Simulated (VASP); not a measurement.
# Be in VASP: single point with PBE

Aim: the single point of Be with PBE.

All numbers are computed with VASP 6.6.1; they aren't measurements. Logs are shortened: lines on timing, memory, paths and dates and some standing lists are left out, and cuts for length are marked.

## Step 1: The cell of the first run

The cell holds a slab with vacuum, 5 atoms: a = 2.261 Å, b = 2.261 Å, c = 23.138 Å, α = 90.00°, β = 90.00°, γ = 120.00°.

## Step 2: Single point, PBE

The input, POSCAR:

```
Be
1.0
    2.2613065234      0.0000000000      0.0000000000
   -1.1306532617      1.9583488950      0.0000000000
    0.0000000000      0.0000000000     23.1380000000
Be
5
Direct
    0.0000000000      0.0000000000      0.3457505600
    0.3333333340      0.6666666660      0.4228752801
    0.0000000000      0.0000000000      0.4999999998
    0.3333333340      0.6666666660      0.5771247199
    0.0000000000      0.0000000000      0.6542494400
```

The input, INCAR.step1:

```
SYSTEM = Be
ALGO = Normal
DIPOL = 0.5 0.5 0.500
EDIFF = 1E-6
ENCUT = 520
GGA = PE
IDIPOL = 3
ISIF = 2
ISMEAR = -1
LASPH = .TRUE.
LCHARG = .TRUE.
LDIPOL = .TRUE.
LREAL = .FALSE.
LWAVE = .FALSE.
NBANDS = 13
NELM = 100
PREC = Accurate
SIGMA = 0.05
```

The input, KPOINTS.step1:

```
k-points
0
G
  21 21 1
  0 0 0
```

The input, INCAR.step2:

```
SYSTEM = Be
ALGO = Normal
DIPOL = 0.5 0.5 0.500
EDIFF = 1E-6
ENCUT = 520
GGA = PE
ICHARG = 11
IDIPOL = 3
ISIF = 2
ISMEAR = -5
LASPH = .TRUE.
LCHARG = .FALSE.
LDIPOL = .TRUE.
LORBIT = 10
LREAL = .FALSE.
LWAVE = .FALSE.
NBANDS = 13
NEDOS = 2001
NELM = 100
PREC = Accurate
SIGMA = 0.05
```

The input, KPOINTS.step2:

```
k-points
0
G
  32 32 1
  0 0 0
```

Potentials or basis: VASP PAW PBE potentials, release 64 (Be).

The run is started by

```bash
cat potpaw_PBE.64/Be/POTCAR > POTCAR
cp INCAR.step1 INCAR
cp KPOINTS.step1 KPOINTS
mpirun -np 1 vasp_std > vasp.out
cp INCAR.step2 INCAR
cp KPOINTS.step2 KPOINTS
mpirun -np 1 vasp_std > vasp.out
```

OUTCAR:

```text
SYSTEM = Be
   EDIFF = 1E-6
   ENCUT = 520
   GGA = PE
   ICHARG = 11
   ISIF = 2
   ISMEAR = -5
   LASPH = .TRUE.
   LORBIT = 10
   LREAL = .FALSE.
   NELM = 100
   PREC = Accurate

 ion  position               nearest neighbor table
   1  0.000  0.000  0.346-   2 2.21   2 2.21   2 2.21
   2  0.333  0.667  0.423-   3 2.21   3 2.21   3 2.21   1 2.21   1 2.21   1 2.21
   3  0.000  0.000  0.500-   2 2.21   2 2.21   2 2.21   4 2.21   4 2.21   4 2.21
   4  0.333  0.667  0.577-   3 2.21   5 2.21   3 2.21   5 2.21   3 2.21   5 2.21
   5  0.000  0.000  0.654-   4 2.21   4 2.21   4 2.21

  LATTYP: Found a hexagonal cell.
 ALAT       =     2.2613065234
 C/A-ratio  =    10.2321378197

  Lattice vectors:

 A1 = (   2.2613065234,   0.0000000000,   0.0000000000)
 A2 = (  -1.1306532617,   1.9583488950,   0.0000000000)
 A3 = (   0.0000000000,   0.0000000000,  23.1380000000)

Analysis of symmetry for initial positions (statically):
=====================================================================
 Subroutine PRICEL returns:
 Original cell was already a primitive cell.

 Routine SETGRP: Setting up the symmetry group for a
 hexagonal supercell.

 Subroutine GETGRP returns: Found 12 space group operations
 (whereof 12 operations were pure point group operations)
 out of a pool of 24 trial point group operations.

The static configuration has the point symmetry D_3h.

Analysis of symmetry for dynamics (positions and initial velocities):
=====================================================================
 Subroutine PRICEL returns:
 Original cell was already a primitive cell.

 Routine SETGRP: Setting up the symmetry group for a
 hexagonal supercell.

 Subroutine GETGRP returns: Found 12 space group operations
 (whereof 12 operations were pure point group operations)
 out of a pool of 24 trial point group operations.

The dynamic configuration has the point symmetry D_3h.

 Subroutine INISYM returns: Found 12 space group operations
 (whereof 12 operations are pure point group operations),
 and found     1 'primitive' translations

----------------------------------------------------------------------------------------

                                     Primitive cell

  volume of cell :     102.4649

  direct lattice vectors                    reciprocal lattice vectors
     2.261306523  0.000000000  0.000000000     0.442222224  0.255317120  0.000000000
    -1.130653262  1.958348895  0.000000000     0.000000000  0.510634240  0.000000000
     0.000000000  0.000000000 23.138000000     0.000000000  0.000000000  0.043218947

  length of vectors
     2.261306523  2.261306523 23.138000000     0.510634240  0.510634240  0.043218947

  position of ions in fractional coordinates (direct lattice)
     0.000000000  0.000000000  0.345750560
     0.333333334  0.666666666  0.422875280
     0.000000000  0.000000000  0.500000000
     0.333333334  0.666666666  0.577124720
     0.000000000  0.000000000  0.654249440

  ion indices of the primitive-cell ions
   primitive index   ion index
                 1           1
                 2           2
                 3           3
                 4           4
                 5           5

----------------------------------------------------------------------------------------

 KPOINTS: k-points

Automatic generation of k-mesh.
 Grid dimensions read from file:
 generate k-points for:   32   32    1

 Generating k-lattice:

  Cartesian coordinates                     Fractional coordinates (reciprocal lattice)
     0.013819445  0.007978660  0.000000000     0.031250000 -0.000000000  0.000000000
     0.000000000  0.015957320  0.000000000     0.000000000  0.031250000  0.000000000
     0.000000000  0.000000000  0.043218947     0.000000000  0.000000000  1.000000000

  Length of vectors
     0.015957320  0.015957320  0.043218947

  Shift w.r.t. Gamma in fractional coordinates (k-lattice)
     0.000000000  0.000000000  0.000000000

 TETIRR: Found    528 inequivalent tetrahedra from     6144

 Subroutine IBZKPT returns following result:
 ===========================================

 Found    102 irreducible k-points:

 Following reciprocal coordinates:
            Coordinates               Weight
  0.000000  0.000000  0.000000      1.000000
  0.031250 -0.000000  0.000000      6.000000
  0.062500 -0.000000  0.000000      6.000000
  0.093750  0.000000  0.000000      6.000000
  0.125000 -0.000000  0.000000      6.000000
  0.156250  0.000000  0.000000      6.000000
[... 16 lines left out ...]
  0.187500  0.031250  0.000000     12.000000
  0.218750  0.031250  0.000000     12.000000
 [... further k-points ...]
   k-points           NKPTS =    102   k-points in BZ     NKDIM =    102   number of bands    NBANDS=     13
   number of dos      NEDOS =   2001   number of ions     NIONS =      5
   total plane-waves  NPLWV =  58320
   dimension x,y,z NGX =    18 NGY =   18 NGZ =  180
   dimension x,y,z NGXF=    36 NGYF=   36 NGZF=  360
   ions per type =               5
   NGX,Y,Z   is equivalent  to a cutoff of  13.23, 13.23, 12.93 a.u.
   NGXF,Y,Z  is equivalent  to a cutoff of  26.47, 26.47, 25.87 a.u.
 SYSTEM =  Be
   PREC   = accura    normal or accurate (medium, high low for compatibility)
   ISTART =      0    job   : 0-new  1-cont  2-samecut
   ICHARG =     11    charge: 1-file 2-atom 10-const
   ISPIN  =      1    spin polarized calculation?
   LNONCOLLINEAR =      F non collinear calculations
   LSORBIT =      F    spin-orbit coupling
   LASPH  =      T    aspherical Exc in radial PAW
   ENCUT  =  520.0 eV  38.22 Ry    6.18 a.u.   4.20  4.20 43.02*2*pi/ulx,y,z
   NELM   =    100;   NELMIN=  2; NELMDL=  0     # of ELM steps
   EDIFF  = 0.1E-05   stopping-criterion for ELM
   LREAL  =      F    real-space projection
   EDIFFG = 0.1E-04   stopping-criterion for IOM
   NSW    =      0    number of steps for IOM
   IBRION =     -1    ionic relax: 0-MD 1-quasi-New 2-CG
   NFREE  =      0    steps in history (QN), initial steepest desc. (CG)
   ISIF   =      2    stress and relaxation
   ISYM   =      2    0-nonsym 1-usesym 2-fastsym
   POTIM  = 0.5000    time-step for ionic-motion
   TEBEG  =    0.0;   TEEND  =   0.0 temperature during run
   PSTRESS=    0.0 pullay stress
   NELECT =      10.0000    total number of electrons
   NUPDOWN=      -1.0000    fix difference up-down
   EMIN   =  10.00;   EMAX   =-10.00  energy-range for DOS
   EFERMI =   0.00;   METHOD = LEGACY
   ISMEAR =    -5;   SIGMA  =   0.05  broadening in eV -4-tet -1-fermi 0-gaus
   EFERMI_NEDOS =   21; number of points for ismear=-14 and -15
   IALGO  =     38    algorithm
   IMIX   =      4    mixing-type and parameters
     AMIX     =   0.40;   BMIX     =  1.00
     AMIX_MAG =   1.60;   BMIX_MAG =  1.00
  volume/ion in A,a.u.               =      20.49       138.29
  Fermi-wavevector in a.u.,A,eV,Ry     =   0.753731  1.424345  7.729612  0.568110
  Thomas-Fermi vector in A             =   1.851237
   LORBIT       =     10    0 simple, 1 ext, 2 COOP (PROOUT), +10 PAW based schemes
   GGA     = PE    functional components
   LHFCALC =     F    Hartree Fock is set to
   AEXX    =    0.0000 exact exchange contribution
   IVDW    =     0    specifies the selected vdW correction
   LEPSILON=     F    determine dielectric tensor
   LRPA    =     F    only Hartree local field effects (RPA)
 non-spin polarized calculation
 Fermi weights with tetrahedron method with Bloechl corrections
  energy-cutoff  :      520.00
  volume of cell :      102.46
 maximum number of plane-waves:      2788
 NGX is ok and might be reduce to    18

 number of electron      10.0000000 magnetization

 dipolmoment           0.000000      0.000000      0.000000 electrons x Angstroem

 Free energy of the ion-electron system (eV)
  ---------------------------------------------------
  ext. energy  EPLUGINS =         0.00000000
  ---------------------------------------------------
  free energy    TOTEN  =       -17.84343750 eV

  energy without entropy =      -17.84343750  energy(sigma->0) =      -17.84343750

 E-fermi :  -0.7709     XC(G=0):  -4.9499

 val. band max:       -0.7620582411   @ k =   0.3125   0.0938   0.0000
 cond. band min:      -0.7624687689   @ k =   0.2500  -0.0000   0.0000
 fundamental gap:     -0.0004105278
 Fermi energy:        -0.7709191800

 k-point     1 :       0.0000    0.0000    0.0000
  band No.  band energies     occupation
      1     -11.1936      2.00000
      2     -10.1689      2.00000
      3      -8.6821      2.00000
      4      -6.7251      2.00000
      5      -3.7110      2.00000
      6      -2.9970      2.00000
      7       2.6064      0.00000
      8       3.9138      0.00000
      9       4.3781      0.00000
     10       5.4409      0.00000
     11       5.8322      0.00000
     12       7.8536      0.00000
     13       7.9218      0.00000

 k-point     2 :       0.0312   -0.0000    0.0000
  band No.  band energies     occupation
      1     -11.1654      2.00000
      2     -10.1405      2.00000
      3      -8.6532      2.00000
      4      -6.6948      2.00000
      5      -3.6810      2.00000
      6      -2.9618      2.00000
      7       2.6254      0.00000
      8       3.9476      0.00000
      9       4.4135      0.00000
     10       5.4765      0.00000
     11       5.8639      0.00000
     12       7.8817      0.00000
     13       7.9556      0.00000

 k-point     3 :       0.0625   -0.0000    0.0000
  band No.  band energies     occupation
      1     -11.0807      2.00000
      2     -10.0552      2.00000
      3      -8.5666      2.00000
      4      -6.6041      2.00000
      5      -3.5913      2.00000
      6      -2.8561      2.00000
      7       2.6818      0.00000
      8       4.0488      0.00000
      9       4.5196      0.00000
     10       5.5831      0.00000
     11       5.9585      0.00000
     12       7.9657      0.00000
     13       8.0567      0.00000
[... 305 lines left out ...]
 k-point    23 :       0.1875    0.0313    0.0000
  band No.  band energies     occupation
      1      -9.9806      2.00000
      2      -8.9502      2.00000
      3      -7.4493      2.00000
      4      -5.4471      2.00000
      5      -2.4732      2.00000
      6      -1.4892      2.00000
      7       3.2946      0.00000
      8       5.2749      0.00000
      9       5.8985      0.00000
     10       6.9565      0.00000
     11       7.0789      0.00000
     12       8.9122      0.00000
     13       9.2232      0.00000

 k-point    24 :       0.2187    0.0313    0.0000
  band No.  band energies     occupation
      1      -9.5862      2.00000
      2      -8.5557      2.00000
      3      -7.0539      2.00000
      4      -5.0445      2.00000
      5      -2.1032      2.00000
      6      -1.0034      1.94435
      7       3.4222      0.00000
      8       5.6133      0.00000
      9       6.3732      0.00000
     10       7.3467      0.00000
     11       7.4140      0.00000
     12       8.7929      0.00000
     13       8.9418      0.00000

 [... further k-points ...]

------------------------ aborting loop because EDIFF is reached ----------------------------------------

 vacuum level on the upper side and lower side of the slab       (xc-potential included)        -0.083        -0.083

  FORCE on cell =-STRESS in cart. coord.  units (eV):
  Direction    XX          YY          ZZ          XY          YZ          ZX
  --------------------------------------------------------------------------------------
  -------------------------------------------------------------------------------------
  Total       -1.4901456     -1.4901456      1.0202587      0.0000000     -0.0000000      0.0000000
  in kB      -23.3004322    -23.3004322     15.9531178      0.0000000     -0.0000000      0.0000000
  external PRESSURE =     -10.2159155 kB  Pullay stress =       0.0000000 kB

 VOLUME and BASIS-vectors are now :
 -----------------------------------------------------------------------------
  energy-cutoff  :      520.00
  volume of cell :      102.46
      direct lattice vectors                 reciprocal lattice vectors
     2.261306523  0.000000000  0.000000000     0.442222224  0.255317120  0.000000000
    -1.130653262  1.958348895  0.000000000     0.000000000  0.510634240  0.000000000
     0.000000000  0.000000000 23.138000000     0.000000000  0.000000000  0.043218947

 POSITION                                       TOTAL-FORCE (eV/Angst)
 -----------------------------------------------------------------------------------
      0.00000      0.00000      7.99998         0.000000     -0.000000     -0.191956
      0.00000      1.30557      9.78449        -0.000000      0.000000      0.044607
      0.00000      0.00000     11.56900         0.000000     -0.000000      0.000000
      0.00000      1.30557     13.35351        -0.000000      0.000000     -0.044607
      0.00000      0.00000     15.13802         0.000000     -0.000000      0.191956
 -----------------------------------------------------------------------------------
    total drift:                               -0.000000      0.000000     -0.000000

  FREE ENERGIE OF THE ION-ELECTRON SYSTEM (eV)
  ---------------------------------------------------
  free  energy   TOTEN  =       -17.8434375031 eV

  energy  without entropy=      -17.8434375031  energy(sigma->0) =      -17.84343750

 vacuum level on the upper side and lower side of the slab         4.485         4.485

 total charge

# of ion       s       p       d       tot
------------------------------------------
    1        0.409   0.652   0.000   1.061
    2        0.422   0.750   0.000   1.171
    3        0.417   0.754   0.000   1.171
    4        0.422   0.750   0.000   1.171
    5        0.409   0.652   0.000   1.061
--------------------------------------------------
tot          2.077   3.558   0.000   5.635
```

Run time: 4.5 min. Hardware: 1 thread of Intel Xeon 8259CL, shared host; peak memory 0.27 GiB.

Results:

* Valence electrons inside the program's atomic spheres: Be 1.06, 1.17 (each value once)
